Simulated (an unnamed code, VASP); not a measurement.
# Ca in VASP and in the unnamed code

The input INCAR:

```
SYSTEM = Ca
PREC = Accurate
ENCUT = 520
EDIFF = 1E-6
ISMEAR = 0
SIGMA = 0.1
LREAL = .FALSE.
LASPH = .TRUE.
NELM = 100
ALGO = Normal
ISIF = 2
LWAVE = .FALSE.
LCHARG = .TRUE.
GGA = CA
LELF = .TRUE.
LVHAR = .TRUE.
NBANDS = 11
```

Contents of KPOINTS:

```
regular mesh
0
G
  14 14 14
  0 0 0
```

Contents of POSCAR:

```
Ca
1.0
    0.0000000000      2.6952291457      2.6952291457
    2.6952291457      0.0000000000      2.6952291457
    2.6952291457      2.6952291457      0.0000000000
Ca
1
Direct
    0.0000000000      0.0000000000      0.0000000000
```

Input for the unnamed code:

```yaml
crystal:
  lattice:
    - [0.0, 2.6952291457, 2.6952291457]
    - [2.6952291457, 0.0, 2.6952291457]
    - [2.6952291457, 2.6952291457, 0.0]
  atoms:
    - { symbol: Ca, position: [0.0, 0.0, 0.0] }
basis:
  ecutwfc: 420
kpoints:
  mp_grid: { grid: [14, 14, 14] }
hamiltonian:
  xc: lda
  pseudopotentials: { kind: paw, paw: { folder: soft_1 } }
scf:
  occupations: { method: gaussian, width: 0.1 }
output:
  forces: true
  stress: true
  eigenvalues: true
```

Alike in both runs: task single point; functional LDA; k mesh 14 × 14 × 14; occupations gaussian, width 0.1 eV; no spin polarisation.

|  | VASP | unnamed code |
| --- | --- | --- |
| version | VASP 6.6.1 | unnamed code |
| potentials or method | VASP PAW LDA potentials, release 64 (Ca_sv), cutoff 520 eV | scalar-relativistic, plane waves, PAW |
| valence electrons in the cell | 10 | 10 |

|  | VASP | unnamed code | unnamed code less VASP |
| --- | --- | --- | --- |
| gap on the k mesh at the Fermi level (eV) | none | none | - |
| pressure (GPa) | -0.6 | -0.6 | 0.00 |

LDA's correlation is that of Perdew and Zunger in VASP and of Perdew and Wang (1992) in the unnamed code. A gap of «none» marks a metal or a gap that the smearing closes.

Time and hardware:

|  | VASP | unnamed code |
| --- | --- | --- |
| wall time | not given | 0.69 s |
| run on | 1 core | 4 threads |
| processor | Intel Xeon Platinum 8559C (Emerald Rapids) | Arm Neoverse V2 |
| launch command | `mpirun -np 1 vasp_std > vasp.out` | `dft run input.yaml --threads 4 --pin off --max-ram 10240MiB --backend cpu --events-out ev --progress --plain --runs-dir out` |

Each run was timed once on a host shared with other jobs, which can slow it. A time includes anything else that the run computed. The unnamed code was a development build. These times show the scale of the cost.
